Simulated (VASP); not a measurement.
# BN in VASP: notebook

BN is run at these levels: PBE+D3(BJ); tasks: single point.

All numbers are computed with VASP 6.6.1; they aren't measurements. Logs are shortened: lines on timing, memory, paths and dates and some standing lists are left out, and cuts for length are marked.

### 1 The cell of the first run

The cell holds a slab with vacuum, 4 atoms: a = 2.508 Å, b = 2.508 Å, c = 17.500 Å, α = 90.00°, β = 90.00°, γ = 120.00°.

### 2 Single point, PBE+D3(BJ)

File INCAR:

```
SYSTEM = BN
ALGO     = Normal         ! electronic algorithm
DIPOL    = 0.5 0.5 0.342
EDIFF    = 1E-6           ! SCF threshold, eV
ENCUT    = 520            ! plane-wave cutoff, eV
GGA      = PE             ! functional
GGA_COMPAT= .False.      
IDIPOL   = 3            
ISIF     = 2              ! what is computed and relaxed
ISMEAR   = 0              ! smearing method
IVDW     = 12             ! dispersion correction
LASPH    = .True.         ! aspherical terms in the spheres
LCHARG   = .False.        ! write CHGCAR
LDIPOL   = .True.       
LREAL    = .False.        ! projectors in reciprocal space
LWAVE    = .False.        ! write WAVECAR
NBANDS   = 16             ! bands
NELM     = 120            ! most SCF steps
NELMDL   = -8           
PREC     = Accurate       ! precision mode
SIGMA    = 0.05           ! smearing width, eV
```

File KPOINTS:

```
k-points
0
Gamma
  12 12 1
  0 0 0
```

File POSCAR:

```
BN
1.0
    2.5081782805      0.0000000000      0.0000000000
   -1.2540891402      2.1721461081      0.0000000000
    0.0000000000      0.0000000000     17.5000000000
B N
2 2
Direct
    0.3333333333      0.6666666667      0.2571428571
    0.3333333333      0.6666666667      0.4274285714
    0.6666666667      0.3333333333      0.2571428571
    0.0000000000      1.0000000000      0.4274285714
```

Potentials or basis: VASP PAW PBE potentials, release 64 (B, N).

On the command line:

```
$ cat potpaw_PBE.64/B/POTCAR potpaw_PBE.64/N/POTCAR > POTCAR
$ mpirun -np 1 vasp_std > vasp.out
```

OUTCAR:

```text
SYSTEM = BN
   EDIFF = 1E-6
   ENCUT = 520
   GGA = PE
   ISIF = 2
   ISMEAR = 0
   IVDW = 12
   LASPH = .True.
   LREAL = .False.
   NELM = 120
   NELMDL = -8
   PREC = Accurate
 IVDW          = 12

 ion  position               nearest neighbor table
   1  0.333  0.667  0.257-   3 1.45   3 1.45   3 1.45
   2  0.333  0.667  0.427-   4 1.45   4 1.45   4 1.45
   3  0.667  0.333  0.257-   1 1.45   1 1.45   1 1.45
   4  0.000  0.000  0.427-   2 1.45   2 1.45   2 1.45

  LATTYP: Found a hexagonal cell.
 ALAT       =     2.5081782805
 C/A-ratio  =     6.9771754807

  Lattice vectors:

 A1 = (   2.5081782805,   0.0000000000,   0.0000000000)
 A2 = (  -1.2540891402,   2.1721461081,   0.0000000000)
 A3 = (   0.0000000000,   0.0000000000,  17.5000000000)

Analysis of symmetry for initial positions (statically):
=====================================================================
 Subroutine PRICEL returns:
 Original cell was already a primitive cell.

 Routine SETGRP: Setting up the symmetry group for a
 hexagonal supercell.

 Subroutine GETGRP returns: Found 12 space group operations
 (whereof  6 operations were pure point group operations)
 out of a pool of 24 trial point group operations.

The static configuration has the point symmetry C_3v.
 The point group associated with its full space group is D_3d.

Analysis of symmetry for dynamics (positions and initial velocities):
=====================================================================
 Subroutine PRICEL returns:
 Original cell was already a primitive cell.

 Routine SETGRP: Setting up the symmetry group for a
 hexagonal supercell.

 Subroutine GETGRP returns: Found 12 space group operations
 (whereof  6 operations were pure point group operations)
 out of a pool of 24 trial point group operations.

The dynamic configuration has the point symmetry C_3v.
 The point group associated with its full space group is D_3d.

 Subroutine INISYM returns: Found 12 space group operations
 (whereof  6 operations are pure point group operations),
 and found     1 'primitive' translations

----------------------------------------------------------------------------------------

                                     Primitive cell

  volume of cell :      95.3423

  direct lattice vectors                    reciprocal lattice vectors
     2.508178281  0.000000000  0.000000000     0.398695742  0.230187094  0.000000000
    -1.254089140  2.172146108  0.000000000     0.000000000  0.460374188  0.000000000
[... 93 lines left out ...]
   PSTRESS=    0.0 pullay stress
   NELECT =      16.0000    total number of electrons
   NUPDOWN=      -1.0000    fix difference up-down
   EMIN   =  10.00;   EMAX   =-10.00  energy-range for DOS
   EFERMI =   0.00;   METHOD = LEGACY
   ISMEAR =     0;   SIGMA  =   0.05  broadening in eV -4-tet -1-fermi 0-gaus
   EFERMI_NEDOS =   21; number of points for ismear=-14 and -15
   IALGO  =     38    algorithm
   IMIX   =      4    mixing-type and parameters
     AMIX     =   0.40;   BMIX     =  1.00
     AMIX_MAG =   1.60;   BMIX_MAG =  1.00
  volume/ion in A,a.u.               =      23.84       160.85
  Fermi-wavevector in a.u.,A,eV,Ry     =   0.902997  1.706417 11.094240  0.815404
  Thomas-Fermi vector in A             =   2.026269
   LORBIT       =      0    0 simple, 1 ext, 2 COOP (PROOUT), +10 PAW based schemes
   GGA     = PE    functional components
   LHFCALC =     F    Hartree Fock is set to
   AEXX    =    0.0000 exact exchange contribution
   IVDW    =    12    specifies the selected vdW correction
   LEPSILON=     F    determine dielectric tensor
   LRPA    =     F    only Hartree local field effects (RPA)
 non-spin polarized calculation
 Gauss-broadening in eV      SIGMA  =   0.05
  energy-cutoff  :      520.00
  volume of cell :       95.34
 maximum number of plane-waves:      2588
 NGX is ok and might be reduce to    20
   NGX =  9   NGY =  9   NGZ = 65

 dipolmoment           0.000000      0.000000      0.000041 electrons x Angstroem

 number of electron      16.0000000 magnetization

 dipolmoment           0.000000      0.000000     -0.000001 electrons x Angstroem

 Free energy of the ion-electron system (eV)
  ---------------------------------------------------
  ext. energy  EPLUGINS =         0.00000000
  ---------------------------------------------------
  free energy    TOTEN  =       -35.10728927 eV

  energy without entropy =      -35.10728927  energy(sigma->0) =      -35.10728927

 E-fermi :  -2.5346     XC(G=0):  -4.2333

 val. band max:       -2.8065211893   @ k =   0.3333   0.3333   0.0000
 cond. band min:       0.9584293202   @ k =   0.3333   0.3333   0.0000
 fundamental gap:      3.7649505095
 Fermi energy:        -2.5345947313

 k-point     1 :       0.0000    0.0000    0.0000
  band No.  band energies     occupation
      1     -20.5855      2.00000
      2     -20.2694      2.00000
      3      -8.8016      2.00000
      4      -7.1400      2.00000
      5      -4.1235      2.00000
      6      -4.1235      2.00000
[... 338 lines left out ...]
      3     -10.6630      2.00000
      4     -10.6630      2.00000
      5     -10.1033      2.00000
      6      -9.7972      2.00000
[... 8 lines left out ...]
     15      12.0684      0.00000
     16      12.1278      0.00000

------------------------ aborting loop because EDIFF is reached ----------------------------------------

 vacuum level on the upper side and lower side of the slab       (xc-potential included)        -0.142        -0.145

 Edisp (eV)   -0.45755

 E8    (eV) :    -0.1427

  FORCE on cell =-STRESS in cart. coord.  units (eV):
  Direction    XX          YY          ZZ          XY          YZ          ZX
  --------------------------------------------------------------------------------------
  -------------------------------------------------------------------------------------
  Total      -0.11125    -0.11125     0.63565    -0.00000     0.00000     0.00000
  in kB      -1.86949    -1.86949    10.68182    -0.00000     0.00000     0.00000
  external pressure =        2.31 kB  Pullay stress =        0.00 kB

 VOLUME and BASIS-vectors are now :
 -----------------------------------------------------------------------------
  energy-cutoff  :      520.00
  volume of cell :       95.34
      direct lattice vectors                 reciprocal lattice vectors
     2.508178281  0.000000000  0.000000000     0.398695742  0.230187094  0.000000000
    -1.254089140  2.172146108  0.000000000     0.000000000  0.460374188  0.000000000
     0.000000000  0.000000000 17.500000000     0.000000000  0.000000000  0.057142857

 POSITION                                       TOTAL-FORCE (eV/Angst)
 -----------------------------------------------------------------------------------
     -0.00000      1.44810      4.50000        -0.000000      0.000000     -0.084870
     -0.00000      1.44810      7.48000         0.000000     -0.000000      0.084870
      1.25409      0.72405      4.50000        -0.000000      0.000000     -0.142459
      0.00000      0.00000      7.48000        -0.000000      0.000000      0.142459
 -----------------------------------------------------------------------------------
    total drift:                                0.000000     -0.000000     -0.000032

  FREE ENERGIE OF THE ION-ELECTRON SYSTEM (eV)
  ---------------------------------------------------
  free  energy   TOTEN  =       -35.5648380248 eV

  energy  without entropy=      -35.5648380248  energy(sigma->0) =      -35.56483802

 vacuum level on the upper side and lower side of the slab         2.978         2.976
```

It used 43 s of CPU time on 1 thread of Intel Xeon 8481C (shared host).

Results:

```yaml
Free_energy: -35.5648 eV
Largest_force: 0.142 eV/Å
Band_gap_on_the_k_mesh: 3.76 eV
Dispersion_energy_per_atom: -0.114 eV
```

Forces in eV/Å, atoms in the order of the input:
```
B    0.000  0.000 -0.085
B    0.000  0.000  0.085
N    0.000  0.000 -0.142
N    0.000  0.000  0.142
```

### 3 Single point, PBE+D3(BJ) (layers slid over each other)

File INCAR:

```
PREC = Accurate
ENCUT = 520
EDIFF = 1E-6
ISMEAR = 0
SIGMA = 0.05
LREAL = F
LASPH = T
NELM = 120
ALGO = Normal
ISIF = 2
LWAVE = F
LCHARG = F
LDIPOL = T
IDIPOL = 3
DIPOL = 0.5 0.5 0.350
GGA = PE
IVDW = 12
NBANDS = 16
GGA_COMPAT = F
NELMDL = -8
```

File KPOINTS:

```
regular mesh
0
Gamma
  12 12 1
```

File POSCAR:

```
BN
1.0
    2.5081782805      0.0000000000      0.0000000000
   -1.2540891402      2.1721461081      0.0000000000
    0.0000000000      0.0000000000     17.5000000000
B N
2 2
Direct
    0.3333333333      0.6666666667      0.2571428571
    1.0000000000      0.0000000000      0.4428571429
    0.6666666667      0.3333333333      0.2571428571
    0.6666666667      0.3333333333      0.4428571429
```

Potentials or basis: VASP PAW PBE potentials, release 64 (B, N).

On the command line:

```
$ cat potpaw_PBE.64/B/POTCAR potpaw_PBE.64/N/POTCAR > POTCAR
$ mpirun -np 1 vasp_std > vasp.out
```

It took 46 s on 1 thread of Intel Xeon 8481C, shared host; peak memory 0.23 GiB.

The run converged. Its results:

- Free energy: -35.5645 eV
- Largest force: 0.090 eV/Å
- Band gap on the k mesh: 3.86 eV (least direct gap 4.30 eV)
- Dispersion energy per atom: -0.108 eV

Forces on the atoms (eV/Å):
```
B    0.000  0.000 -0.060
B    0.000  0.000  0.060
N    0.000  0.000 -0.090
N    0.000  0.000  0.090
```

Levels at points of the mesh, in eV from the valence-band top:
| k point | band 6 | band 7 | band 8 | band 9 | band 10 | band 11 |
| --- | --- | --- | --- | --- | --- | --- |
| (0.00, 0.00, 0.00) | -1.65 | -1.63 | -1.63 | 4.52 | 5.07 | 5.93 |
| (0.50, 0.00, 0.00) | -4.41 | -1.54 | -0.87 | 3.86 | 5.13 | 9.16 |

Caveat: the cell differs from its parent crystal (layers slid over each other).

### 4 Single point, PBE+D3(BJ) (layers slid over each other)

File INCAR:

```
SYSTEM = BN
ALGO = Normal
DIPOL = 0.5 0.5 0.377
EDIFF = 1E-6
ENCUT = 520
GGA = PE
GGA_COMPAT = .False.
IDIPOL = 3
ISIF = 2
ISMEAR = 0
IVDW = 12
LASPH = .True.
LCHARG = .False.
LDIPOL = .True.
LREAL = .False.
LWAVE = .False.
NBANDS = 16
NELM = 120
NELMDL = -8
PREC = Accurate
SIGMA = 0.05
```

File KPOINTS:

```
k-points
0
Gamma
  12 12 1
  0 0 0
```

File POSCAR:

```
BN
1.0
    2.5081782805      0.0000000000      0.0000000000
   -1.2540891402      2.1721461081      0.0000000000
    0.0000000000      0.0000000000     17.5000000000
B N
2 2
Direct
    0.3333333333      0.6666666667      0.2571428571
    1.0000000000      0.0000000000      0.4960000000
    0.6666666667      0.3333333333      0.2571428571
    0.6666666667      0.3333333333      0.4960000000
```

Potentials or basis: VASP PAW PBE potentials, release 64 (B, N).

On the command line:

```
$ cat potpaw_PBE.64/B/POTCAR potpaw_PBE.64/N/POTCAR > POTCAR
$ mpirun -np 1 vasp_std > vasp.out
```

OUTCAR:

```text
SYSTEM = BN
   EDIFF = 1E-6
   ENCUT = 520
   GGA = PE
   ISIF = 2
   ISMEAR = 0
   IVDW = 12
   LASPH = .True.
   LREAL = .False.
   NELM = 120
   NELMDL = -8
   PREC = Accurate
 IVDW          = 12

 ion  position               nearest neighbor table
   1  0.333  0.667  0.257-   3 1.45   3 1.45   3 1.45
   2  0.000  0.000  0.496-   4 1.45   4 1.45   4 1.45
   3  0.667  0.333  0.257-   1 1.45   1 1.45   1 1.45
   4  0.667  0.333  0.496-   2 1.45   2 1.45   2 1.45

  LATTYP: Found a hexagonal cell.
 ALAT       =     2.5081782805
 C/A-ratio  =     6.9771754807

  Lattice vectors:

 A1 = (   2.5081782805,   0.0000000000,   0.0000000000)
 A2 = (  -1.2540891402,   2.1721461081,   0.0000000000)
 A3 = (   0.0000000000,   0.0000000000,  17.5000000000)

Analysis of symmetry for initial positions (statically):
=====================================================================
 Subroutine PRICEL returns:
 Original cell was already a primitive cell.

 Routine SETGRP: Setting up the symmetry group for a
 hexagonal supercell.

 Subroutine GETGRP returns: Found 12 space group operations
[... 177 lines left out ...]
 k-point     1 :       0.0000    0.0000    0.0000
  band No.  band energies     occupation
      1     -20.3952      2.00000
      2     -20.3753      2.00000
      3      -8.1156      2.00000
      4      -7.8197      2.00000
      5      -4.0906      2.00000
      6      -4.0906      2.00000
[... 338 lines left out ...]
      3     -10.6279      2.00000
      4     -10.6279      2.00000
      5      -9.9041      2.00000
      6      -9.9041      2.00000
[... 8 lines left out ...]
     15      12.3594      0.00000
     16      12.3594      0.00000

------------------------ aborting loop because EDIFF is reached ----------------------------------------

 vacuum level on the upper side and lower side of the slab       (xc-potential included)        -0.140        -0.142

 Edisp (eV)   -0.36547

 E8    (eV) :    -0.1110

  FORCE on cell =-STRESS in cart. coord.  units (eV):
  Direction    XX          YY          ZZ          XY          YZ          ZX
  --------------------------------------------------------------------------------------
  -------------------------------------------------------------------------------------
  Total       0.03796     0.03796    -0.21246     0.00000    -0.00000     0.00000
  in kB       0.63788     0.63788    -3.57023     0.00000    -0.00000     0.00000
  external pressure =       -0.76 kB  Pullay stress =        0.00 kB

 VOLUME and BASIS-vectors are now :
 -----------------------------------------------------------------------------
  energy-cutoff  :      520.00
  volume of cell :       95.34
      direct lattice vectors                 reciprocal lattice vectors
     2.508178281  0.000000000  0.000000000     0.398695742  0.230187094  0.000000000
    -1.254089140  2.172146108  0.000000000     0.000000000  0.460374188  0.000000000
     0.000000000  0.000000000 17.500000000     0.000000000  0.000000000  0.057142857

 POSITION                                       TOTAL-FORCE (eV/Angst)
 -----------------------------------------------------------------------------------
     -0.00000      1.44810      4.50000         0.000000      0.000000      0.024922
      0.00000      0.00000      8.68000        -0.000000     -0.000000     -0.024922
      1.25409      0.72405      4.50000         0.000000     -0.000000      0.015988
      1.25409      0.72405      8.68000        -0.000000      0.000000     -0.015988
 -----------------------------------------------------------------------------------
    total drift:                               -0.000002      0.000001     -0.000017

  FREE ENERGIE OF THE ION-ELECTRON SYSTEM (eV)
  ---------------------------------------------------
  free  energy   TOTEN  =       -35.5668978731 eV

  energy  without entropy=      -35.5668978731  energy(sigma->0) =      -35.56689787

 vacuum level on the upper side and lower side of the slab         2.974         2.973
```

stdout:

```text
POSCAR found type information on POSCAR B N
 POSCAR found :  2 types and       4 ions
 scaLAPACK will be used
 LDA part: xc-table for (Slater+PW92), standard interpolation
 POSCAR, INCAR and KPOINTS ok, starting setup
 FFT: planning ... GRIDC
 FFT: planning ... GRID_SOFT
 FFT: planning ... GRID
 WAVECAR not read
 entering main loop
```

Wall time 47 s (1 thread of Intel Xeon 8481C, shared host); peak memory 0.23 GiB.

What came out:

| Item | Value |
| --- | --- |
| Free energy | -35.5669 eV |
| Largest force | 0.025 eV/Å |
| Band gap on the k mesh | 4.52 eV (least direct gap 4.62 eV) |
| Dispersion energy per atom | -0.091 eV |

Forces on the atoms (eV/Å):
```
B    0.000  0.000  0.025
B    0.000  0.000 -0.025
N    0.000  0.000  0.016
N    0.000  0.000 -0.016
```

Caveat: the cell differs from its parent crystal (layers slid over each other).

### 5 Single point, PBE+D3(BJ) (layers slid over each other)

File INCAR:

```
SYSTEM = BN
PREC     = Accurate       ! precision mode
ENCUT    = 520            ! plane-wave cutoff, eV
EDIFF    = 1E-6           ! SCF threshold, eV
ISMEAR   = 0              ! smearing method
SIGMA    = 0.05           ! smearing width, eV
LREAL    = .False.        ! projectors in reciprocal space
LASPH    = .True.         ! aspherical terms in the spheres
NELM     = 120            ! most SCF steps
ALGO     = Normal         ! electronic algorithm
ISIF     = 2              ! what is computed and relaxed
LWAVE    = .False.        ! write WAVECAR
LCHARG   = .False.        ! write CHGCAR
LDIPOL   = .True.       
IDIPOL   = 3            
DIPOL    = 0.5 0.5 0.357
GGA      = PE             ! functional
IVDW     = 12             ! dispersion correction
NBANDS   = 16             ! bands
GGA_COMPAT= .False.      
NELMDL   = -8
```

File KPOINTS:

```
Automatic mesh
0
Gamma
  12 12 1
  0 0 0
```

File POSCAR:

```
BN
1.0
    2.5081782805      0.0000000000      0.0000000000
   -1.2540891402      2.1721461081      0.0000000000
    0.0000000000      0.0000000000     17.5000000000
B N
2 2
Direct
    0.3333333333      0.6666666667      0.2571428571
    1.0000000000      0.0000000000      0.4571428571
    0.6666666667      0.3333333333      0.2571428571
    0.6666666667      0.3333333333      0.4571428571
```

On the command line:

```
$ cat potpaw_PBE.64/B/POTCAR potpaw_PBE.64/N/POTCAR > POTCAR
$ mpirun -np 1 vasp_std > vasp.out
```

Wall time 45 s (1 thread of Intel Xeon 8481C, shared host); peak memory 0.23 GiB.

Results (log left out):

```yaml
Free_energy: -35.5841 eV
Largest_force: 0.021 eV/Å
Band_gap_on_the_k_mesh: 4.13 eV (least direct gap 4.45 eV)
Dispersion_energy_per_atom: -0.102 eV
```

Forces on the atoms (eV/Å):
```
B    0.000  0.000 -0.003
B    0.000  0.000  0.003
N    0.000  0.000 -0.021
N    0.000  0.000  0.021
```

Levels at points of the mesh, in eV from the valence-band top:
```
           k point  band 5  band 6  band 7  band 8  band 9  band 10  band 11  band 12
(0.00, 0.00, 0.00)   -1.54   -1.54   -1.53   -1.53    4.56     5.14     5.95     7.38
(0.50, 0.00, 0.00)   -4.33   -4.31   -1.31   -0.88    4.13     5.07     9.33     9.70
```

Caveat: the cell differs from its parent crystal (layers slid over each other).

### 6 Summary

| cell | gap on the mesh (eV) | largest force (eV/Å) |
| --- | --- | --- |
| as given, atomic positions A | 3.76 | 0.14 |
| as given, atomic positions B | 3.86 | 0.09 |
| as given, atomic positions C | 4.52 | 0.02 |
| as given, atomic positions D | 4.13 | 0.02 |

Alike in all rows: task single point; level PBE+D3(BJ); potentials or basis VASP PAW PBE potentials, release 64 (B, N); no spin polarisation; k mesh 12 × 12 × 1; cutoff (eV) 520; smearing gaussian 0.05 eV.

Total energies depend on the potentials used, so only differences within one code and one set of settings carry meaning.
